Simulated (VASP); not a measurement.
# BN (P6_3mc) in VASP: notebook, part 2 of 2

VASP 6.6.1.

## (5) Single point, r2SCAN

This run uses another cell than the first one, of 5.55 Å³/atom.

POSCAR reads:

```
BN
1.0
    2.4930086438      0.0000000000      0.0000000000
   -1.2465043219      2.1590088135      0.0000000000
    0.0000000000      0.0000000000      4.1278167569
B N
2 2
Direct
    0.6666666667      0.3333333333      0.0000000000
    0.3333333333      0.6666666667      0.5000000000
    0.6666666667      0.3333333333      0.3750000000
    0.3333333333      0.6666666667      0.8750000000
```

INCAR.step1 reads:

```
PREC     = Accurate       # precision mode
ENCUT    = 660            # plane-wave cutoff, eV
ISMEAR   = 0              # smearing method
SIGMA    = 0.01           # smearing width, eV
LREAL    = False          # projectors in reciprocal space
LASPH    = True           # aspherical terms in the spheres
NELM     = 120            # most SCF steps
NBANDS   = 16             # bands
GGA      = PE             # functional
ALGO     = Normal         # electronic algorithm
EDIFF    = 1E-5           # SCF threshold, eV
LWAVE    = True           # write WAVECAR
LCHARG   = False          # write CHGCAR
GGA_COMPAT= False
```

INCAR.step2 reads:

```
PREC     = Accurate       # precision mode
ENCUT    = 660            # plane-wave cutoff, eV
EDIFF    = 1E-6           # SCF threshold, eV
ISMEAR   = 0              # smearing method
SIGMA    = 0.01           # smearing width, eV
LREAL    = False          # projectors in reciprocal space
LASPH    = True           # aspherical terms in the spheres
NELM     = 120            # most SCF steps
ALGO     = Normal         # electronic algorithm
ISIF     = 2              # what is computed and relaxed
LWAVE    = False          # write WAVECAR
LCHARG   = False          # write CHGCAR
METAGGA  = R2SCAN         # meta-GGA
LMIXTAU  = True         
NBANDS   = 16             # bands
ISTART   = 1            
GGA_COMPAT= False
```

KPOINTS reads:

```
regular mesh
0
Gamma
  8 8 5
```

Potentials or basis: VASP PAW PBE potentials, release 64 (B, N).

Run with:

```
> cat potpaw_PBE.64/B/POTCAR potpaw_PBE.64/N/POTCAR > POTCAR
> cp INCAR.step1 INCAR
> mpirun -np 1 vasp_std > vasp.out
> cp INCAR.step2 INCAR
> mpirun -np 1 vasp_std > vasp.out
```

OUTCAR:

```text
PREC = Accurate
   ENCUT = 660
   EDIFF = 1E-6
   ISMEAR = 0
   LREAL = False
   LASPH = True
   NELM = 120
   ISIF = 2
   METAGGA = R2SCAN
   ISTART = 1

 ion  position               nearest neighbor table
   1  0.667  0.333  0.000-   4 1.53   4 1.53   4 1.53   3 1.55
   2  0.333  0.667  0.500-   3 1.53   3 1.53   3 1.53   4 1.55
   3  0.667  0.333  0.375-   2 1.53   2 1.53   2 1.53   1 1.55
   4  0.333  0.667  0.875-   1 1.53   1 1.53   1 1.53   2 1.55

  LATTYP: Found a hexagonal cell.
 ALAT       =     2.4930086438
 C/A-ratio  =     1.6557570978

  Lattice vectors:

 A1 = (   2.4930086438,   0.0000000000,   0.0000000000)
 A2 = (  -1.2465043219,   2.1590088135,   0.0000000000)
 A3 = (   0.0000000000,   0.0000000000,   4.1278167569)

Analysis of symmetry for initial positions (statically):
=====================================================================
 Subroutine PRICEL returns:
 Original cell was already a primitive cell.

 Routine SETGRP: Setting up the symmetry group for a
 hexagonal supercell.

 Subroutine GETGRP returns: Found 12 space group operations
 (whereof  6 operations were pure point group operations)
 out of a pool of 24 trial point group operations.

The static configuration has the point symmetry C_3v.
 The point group associated with its full space group is C_6v.

Analysis of symmetry for dynamics (positions and initial velocities):
=====================================================================
 Subroutine PRICEL returns:
 Original cell was already a primitive cell.

 Routine SETGRP: Setting up the symmetry group for a
 hexagonal supercell.

 Subroutine GETGRP returns: Found 12 space group operations
 (whereof  6 operations were pure point group operations)
 out of a pool of 24 trial point group operations.

The dynamic configuration has the point symmetry C_3v.
 The point group associated with its full space group is C_6v.

 Subroutine INISYM returns: Found 12 space group operations
 (whereof  6 operations are pure point group operations),
 and found     1 'primitive' translations

----------------------------------------------------------------------------------------

                                     Primitive cell

  volume of cell :      22.2177

  direct lattice vectors                    reciprocal lattice vectors
     2.493008644  0.000000000  0.000000000     0.401121754  0.231587753  0.000000000
    -1.246504322  2.159008813  0.000000000     0.000000000  0.463175506  0.000000000
     0.000000000  0.000000000  4.127816757     0.000000000  0.000000000  0.242258816

  length of vectors
     2.493008644  2.493008640  4.127816757     0.463175506  0.463175506  0.242258816

  position of ions in fractional coordinates (direct lattice)
     0.666666667  0.333333333  0.000000000
     0.333333333  0.666666667  0.500000000
     0.666666667  0.333333333  0.375000000
     0.333333333  0.666666667  0.875000000

  ion indices of the primitive-cell ions
   primitive index   ion index
                 1           1
                 2           2
                 3           3
                 4           4

----------------------------------------------------------------------------------------

 KPOINTS: regular mesh

Automatic generation of k-mesh.
 Grid dimensions read from file:
 generate k-points for:    8    8    5

 Generating k-lattice:

  Cartesian coordinates                     Fractional coordinates (reciprocal lattice)
     0.050140219  0.028948469  0.000000000     0.125000000 -0.000000000  0.000000000
     0.000000000  0.057896938  0.000000000     0.000000000  0.125000000  0.000000000
     0.000000000  0.000000000  0.048451763     0.000000000  0.000000000  0.200000000

  Length of vectors
     0.057896938  0.057896938  0.048451763

  Shift w.r.t. Gamma in fractional coordinates (k-lattice)
     0.000000000  0.000000000  0.000000000

 Subroutine IBZKPT returns following result:
 ===========================================

 Found     30 irreducible k-points:

 Following reciprocal coordinates:
            Coordinates               Weight
  0.000000  0.000000  0.000000      1.000000
  0.125000  0.000000  0.000000      6.000000
  0.250000  0.000000  0.000000      6.000000
  0.375000  0.000000  0.000000      6.000000
  0.500000  0.000000  0.000000      3.000000
  0.125000  0.125000  0.000000      6.000000
[... 16 lines left out ...]
  0.250000  0.000000  0.400000     12.000000
  0.375000  0.000000  0.400000     12.000000
 [... further k-points ...]
   k-points           NKPTS =     30   k-points in BZ     NKDIM =     30   number of bands    NBANDS=     16
   number of dos      NEDOS =    301   number of ions     NIONS =      4
   total plane-waves  NPLWV =  20736
   dimension x,y,z NGX =    24 NGY =   24 NGZ =   36
   dimension x,y,z NGXF=    48 NGYF=   48 NGZF=   72
   ions per type =               2   2
   NGX,Y,Z   is equivalent  to a cutoff of  16.00, 16.00, 14.50 a.u.
   NGXF,Y,Z  is equivalent  to a cutoff of  32.01, 32.01, 29.00 a.u.
 SYSTEM =  unknown system
   PREC   = accura    normal or accurate (medium, high low for compatibility)
   ISTART =      1    job   : 0-new  1-cont  2-samecut
   ICHARG =      0    charge: 1-file 2-atom 10-const
   ISPIN  =      1    spin polarized calculation?
   LNONCOLLINEAR =      F non collinear calculations
   LSORBIT =      F    spin-orbit coupling
   LASPH  =      T    aspherical Exc in radial PAW
   ENCUT  =  660.0 eV  48.51 Ry    6.96 a.u.   5.22  5.22  8.65*2*pi/ulx,y,z
   NELM   =    120;   NELMIN=  2; NELMDL=  0     # of ELM steps
   EDIFF  = 0.1E-05   stopping-criterion for ELM
   LREAL  =      F    real-space projection
[... 7 lines left out ...]
   TEBEG  =    0.0;   TEEND  =   0.0 temperature during run
   PSTRESS=    0.0 pullay stress
   NELECT =      16.0000    total number of electrons
   NUPDOWN=      -1.0000    fix difference up-down
   EMIN   =  10.00;   EMAX   =-10.00  energy-range for DOS
   EFERMI =   0.00;   METHOD = LEGACY
   ISMEAR =     0;   SIGMA  =   0.01  broadening in eV -4-tet -1-fermi 0-gaus
   EFERMI_NEDOS =   21; number of points for ismear=-14 and -15
   IALGO  =     38    algorithm
   IMIX   =      4    mixing-type and parameters
     AMIX     =   0.40;   BMIX     =  1.00
     AMIX_MAG =   1.60;   BMIX_MAG =  1.00
  volume/ion in A,a.u.               =       5.55        37.48
  Fermi-wavevector in a.u.,A,eV,Ry     =   1.467400  2.772985 29.296933  2.153264
  Thomas-Fermi vector in A             =   2.583023
   LORBIT       =      0    0 simple, 1 ext, 2 COOP (PROOUT), +10 PAW based schemes
   METAGGA = R2SCAN    functional components
   LHFCALC =     F    Hartree Fock is set to
   AEXX    =    0.0000 exact exchange contribution
   IVDW    =     0    specifies the selected vdW correction
   LEPSILON=     F    determine dielectric tensor
   LRPA    =     F    only Hartree local field effects (RPA)
 non-spin polarized calculation
 Gauss-broadening in eV      SIGMA  =   0.01
  energy-cutoff  :      660.00
  volume of cell :       22.22
 maximum number of plane-waves:       869
 NGX is ok and might be reduce to    24

 number of electron      16.0000000 magnetization

 Free energy of the ion-electron system (eV)
  ---------------------------------------------------
  ext. energy  EPLUGINS =         0.00000000
  ---------------------------------------------------
  free energy    TOTEN  =       -38.15265173 eV

  energy without entropy =      -38.15265173  energy(sigma->0) =      -38.15265173

 E-fermi :   8.2916     XC(G=0): -13.9645

 val. band max:        8.1845461414   @ k =   0.0000   0.0000   0.0000
 cond. band min:      14.1877259116   @ k =   0.3750   0.2500   0.0000
 fundamental gap:      6.0031797702
 Fermi energy:         8.2916063167

 k-point     1 :       0.0000    0.0000    0.0000
  band No.  band energies     occupation
      1     -14.0246      2.00000
      2      -9.5024      2.00000
      3      -3.7337      2.00000
      4       5.8505      2.00000
      5       5.8505      2.00000
      6       7.9157      2.00000
[... 8 lines left out ...]
     15      21.4254      0.00000
     16      26.4387      0.00000
[... 420 lines left out ...]
  band No.  band energies     occupation
      1     -10.0840      2.00000
      2      -9.1636      2.00000
      3      -1.7050      2.00000
      4      -0.7866      2.00000
      5       2.9854      2.00000
      6       3.9014      2.00000
[... 8 lines left out ...]
     15      25.5060      0.00000
     16      26.9568      0.00000

 [... further k-points ...]

------------------------ aborting loop because EDIFF is reached ----------------------------------------

  FORCE on cell =-STRESS in cart. coord.  units (eV):
  Direction    XX          YY          ZZ          XY          YZ          ZX
  --------------------------------------------------------------------------------------
  -------------------------------------------------------------------------------------
  Total        3.8595447      3.8595447      3.7166520      0.0000000      0.0000000      0.0000000
  in kB      278.3223287    278.3223276    268.0179475      0.0000000      0.0000000      0.0000000
  external PRESSURE =     274.8875346 kB  Pullay stress =       0.0000000 kB

 VOLUME and BASIS-vectors are now :
 -----------------------------------------------------------------------------
  energy-cutoff  :      660.00
  volume of cell :       22.22
      direct lattice vectors                 reciprocal lattice vectors
     2.493008644  0.000000000  0.000000000     0.401121754  0.231587753  0.000000000
    -1.246504322  2.159008813  0.000000000     0.000000000  0.463175506  0.000000000
     0.000000000  0.000000000  4.127816757     0.000000000  0.000000000  0.242258816

 POSITION                                       TOTAL-FORCE (eV/Angst)
 -----------------------------------------------------------------------------------
      1.24650      0.71967      0.00000        -0.000000     -0.000000      0.099915
     -0.00000      1.43934      2.06391         0.000000      0.000000      0.099915
      1.24650      0.71967      1.54793        -0.000000      0.000000     -0.099915
     -0.00000      1.43934      3.61184         0.000000      0.000000     -0.099915
 -----------------------------------------------------------------------------------
    total drift:                                0.000000      0.000000      0.000556

  FREE ENERGIE OF THE ION-ELECTRON SYSTEM (eV)
  ---------------------------------------------------
  free  energy   TOTEN  =       -38.1526517320 eV

  energy  without entropy=      -38.1526517320  energy(sigma->0) =      -38.15265173
```

Wall time 74 s (1 thread of Intel Xeon 8481C, shared host); peak memory 0.16 GiB.

Results:

```
Free energy            : -38.1527 eV
Pressure               : 27.5 GPa
Largest force          : 0.100 eV/Å
Band gap on the k mesh : 6.00 eV (least direct gap 9.31 eV)
```

Forces in eV/Å, atoms in the order of the input:
```
B    0.000  0.000  0.100
B    0.000  0.000  0.100
N    0.000  0.000 -0.100
N    0.000  0.000 -0.100
```

Stress tensor (GPa, compression positive):
```
27.83  0.00  0.00
 0.00 27.83  0.00
 0.00  0.00 26.80
```

Caveat: the cell stands under pressure; the PAW data sets were made with another functional, which shifts forces and pressure a little.

## (6) Overview

```tsv
cell	gap on the mesh (eV)	pressure (GPa)	largest force (eV/Å)
a = 2.594, b = 2.594, c = 4.295 Å, angles 90.0, 90.0, 120.0°, 4 atoms	6.12	-19.9	0.01
a = 2.544, b = 2.544, c = 4.213 Å, angles 90.0, 90.0, 120.0°, 4 atoms	6.07	0.6	0.04
a = 2.569, b = 2.569, c = 4.254 Å, angles 90.0, 90.0, 120.0°, 4 atoms	6.10	-10.3	0.01
a = 2.493, b = 2.493, c = 4.128 Å, angles 90.0, 90.0, 120.0°, 4 atoms	6.00	27.5	0.10
```

Alike in all rows: task single point; level r2SCAN; potentials or basis VASP PAW PBE potentials, release 64 (B, N); no spin polarisation; k mesh 8 × 8 × 5; cutoff (eV) 660; smearing gaussian 0.01 eV.

Caveats: the PAW data sets were made with another functional, which shifts forces and pressure a little; the cell stands under tension (at least some runs); the cell stands under pressure (at least some runs).

Total energies depend on the potentials used, so only differences within one code and one set of settings carry meaning.
